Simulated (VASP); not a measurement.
Here is a VASP 6.6.1 calculation.

The input POSCAR:

```
Pt
1.0
   -1.5695546253      1.5695546253      1.5695546253
    1.5695546253     -1.5695546253      1.5695546253
    1.5695546253      1.5695546253     -1.5695546253
Pt
1
Direct
    0.0000000000      0.0000000000      0.0000000000
```

File INCAR.step1:

```
SYSTEM = Pt
PREC = Accurate
ENCUT = 550
ISMEAR = 0
SIGMA = 0.05
LREAL = .False.
LASPH = .True.
NELM = 120
NBANDS = 11
GGA = PE
ALGO = Normal
EDIFF = 1E-5
LWAVE = .True.
LCHARG = .False.
GGA_COMPAT = .False.
```

The input INCAR.step2:

```
SYSTEM = Pt
PREC = Accurate
ENCUT = 550
EDIFF = 1E-6
ISMEAR = 0
SIGMA = 0.05
LREAL = .False.
LASPH = .True.
NELM = 120
ALGO = Normal
ISIF = 2
LWAVE = .False.
LCHARG = .False.
METAGGA = R2SCAN
LMIXTAU = .True.
NBANDS = 11
ISTART = 1
GGA_COMPAT = .False.
```

The input KPOINTS:

```
Automatic mesh
0
Gamma
  18 18 18
  0 0 0
```

Potentials or basis: VASP PAW PBE potentials, release 64 (Pt).

The run is started by

```sh
$ cat potpaw_PBE.64/Pt/POTCAR > POTCAR
$ cp INCAR.step1 INCAR
$ mpirun -np 1 vasp_std > vasp.out
$ cp INCAR.step2 INCAR
$ mpirun -np 1 vasp_std > vasp.out
```

Task: Estimate the band gap on the k mesh.

Result: Zero (bands 5 and 6 overlap by 2.40 eV).

Task: Predict the pressure.

Result: 0.6 GPa.

Caveat: the PAW data sets were made with another functional, which shifts forces and pressure a little; spin-orbit coupling is left out, which moves the levels of the heavy elements.

Run time: the r2SCAN single point behind this took 1.7 min of wall time on one MPI rank of Intel Xeon 8481C. The host was shared, so the time is rough.
